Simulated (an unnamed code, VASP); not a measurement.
# Two plane-wave programs on MgO

The input POSCAR:

```
MgO
1.0
    0.2637546679      2.2419146773      2.2419146773
    2.2419146773      0.2637546679      2.2419146773
    2.2419146773      2.2419146773      0.2637546679
Mg O
1 1
Direct
    0.0000000000      0.0000000000      0.0000000000
    0.5000000000      0.5000000000      0.5000000000
```

Contents of INCAR.step1:

```
SYSTEM = MgO
  PREC = Accurate
  ENCUT = 920
  ISMEAR = 0
  SIGMA = 0.05
  LREAL = .False.
  LASPH = .True.
  NELM = 120
  NBANDS = 15
  GGA = PE
  ALGO = Normal
  EDIFF = 1E-5
  LWAVE = .True.
  LCHARG = .False.
  GGA_COMPAT = .False.
```

File INCAR.step2:

```
SYSTEM = MgO
  PREC = Accurate
  ENCUT = 920
  EDIFF = 1E-6
  ISMEAR = 0
  SIGMA = 0.05
  LREAL = .False.
  LASPH = .True.
  NELM = 120
  ALGO = Normal
  ISIF = 2
  LWAVE = .False.
  LCHARG = .False.
  METAGGA = R2SCAN
  LMIXTAU = .True.
  NBANDS = 15
  ISTART = 1
  GGA_COMPAT = .False.
```

KPOINTS

```
Automatic mesh
0
Gamma
  10 10 10
  0 0 0
```

Input for the unnamed code:

```yaml
crystal:
  lattice:
    - [0.2637546679, 2.2419146773, 2.2419146773]
    - [2.2419146773, 0.2637546679, 2.2419146773]
    - [2.2419146773, 2.2419146773, 0.2637546679]
  atoms:
    - { symbol: Mg, position: [0.0, 0.0, 0.0] }
    - { symbol: O, position: [0.5, 0.5, 0.5] }
basis:
  ecutwfc: 500
kpoints:
  mp_grid: { grid: [10, 10, 10] }
hamiltonian:
  xc: r2scan
scf:
  occupations: { method: gaussian, width: 0.05 }
output:
  forces: true
  stress: true
  eigenvalues: true
```

Alike in both runs: task single point; functional r2SCAN; k mesh 10 × 10 × 10; occupations gaussian, width 0.05 eV; no spin polarisation.

|  | VASP | unnamed code |
| --- | --- | --- |
| version | VASP 6.6.1 | unnamed code |
| potentials or method | VASP PAW PBE potentials, release 64 (Mg_sv, O) | scalar-relativistic, plane waves, PAW |
| plane-wave cutoff (eV) | 920 | 500 |
| valence electrons in the cell | 16 | 16 |

```tsv
	VASP	unnamed code	unnamed code less VASP
gap on the k mesh at the Fermi level (eV)	4.27	4.25	-0.014
least direct gap on the mesh (eV)	4.27	4.25	-0.014
pressure (GPa)	1.4	0.8	-0.59
traceless stress, the component that is largest in VASP (GPa)	-23.78	-23.77	+0.007
```

VASP's potentials were made for PBE, not for r2SCAN.

Time and hardware:

- unnamed code: 3.6 s of wall time on 1 thread of an Arm Neoverse V1, started by `dft run input.yaml --threads 1 --pin off --max-ram 2560MiB --backend cpu --events-out ev --progress --plain --runs-dir out`.

Each run was timed once on a host shared with other jobs, which can slow it. A time includes anything else that the run computed. The unnamed code was a development build.
